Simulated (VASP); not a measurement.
Here is a VASP 6.6.1 calculation.

File INCAR:

```
PREC     = Accurate       # precision mode
ENCUT    = 520            # plane-wave cutoff, eV
EDIFF    = 1E-6           # SCF threshold, eV
ISMEAR   = 0              # smearing method
SIGMA    = 0.02           # smearing width, eV
LREAL    = False          # projectors in reciprocal space
LASPH    = True           # aspherical terms in the spheres
NELM     = 120            # most SCF steps
ALGO     = Normal         # electronic algorithm
ISIF     = 2              # what is computed and relaxed
LWAVE    = False          # write WAVECAR
LCHARG   = False          # write CHGCAR
LDIPOL   = True         
IDIPOL   = 3            
DIPOL    = 0.5 0.5 0.500
GGA      = PE             # functional
IVDW     = 12             # dispersion correction
NBANDS   = 20             # bands
GGA_COMPAT= False        
NELMDL   = -8
```

The input KPOINTS:

```
regular mesh
0
Gamma
  9 9 1
```

Contents of POSCAR:

```
SnO2
1.0
    2.9580000000      0.0000000000      0.0000000000
   -1.4790000000      2.5617031444      0.0000000000
    0.0000000000      0.0000000000     32.0000000000
Sn O
1 2
Direct
    0.0000000000      0.0000000000      0.5000000000
    0.3333333333      0.6666666667      0.5295312500
    0.6666666667      0.3333333333      0.4704687500
```

Potentials or basis: VASP PAW PBE potentials, release 64 (Sn_d, O).

Launch:

```console
$ cat potpaw_PBE.64/Sn_d/POTCAR potpaw_PBE.64/O/POTCAR > POTCAR
$ mpirun -np 1 vasp_std > vasp.out
```

Problem. Predict the largest force.

Solution. 4.091 eV/Å.

Problem. Estimate the dispersion energy per atom.

Solution. -0.141 eV.

Problem. Estimate the band gap on the k mesh.

Solution. 4.68 eV (least direct gap 5.09 eV).

Forces on the atoms (eV/Å):
```
Sn   0.000  0.000  0.000
O    0.000  0.000  4.091
O    0.000  0.000 -4.091
```

Caveat: spin-orbit coupling is left out, which moves the levels of the heavy elements.

Time and hardware: the PBE+D3(BJ) single point behind this (3 atoms in its input) took 1.8 min on one MPI rank of Intel Xeon 8481C. The host was shared with other jobs.
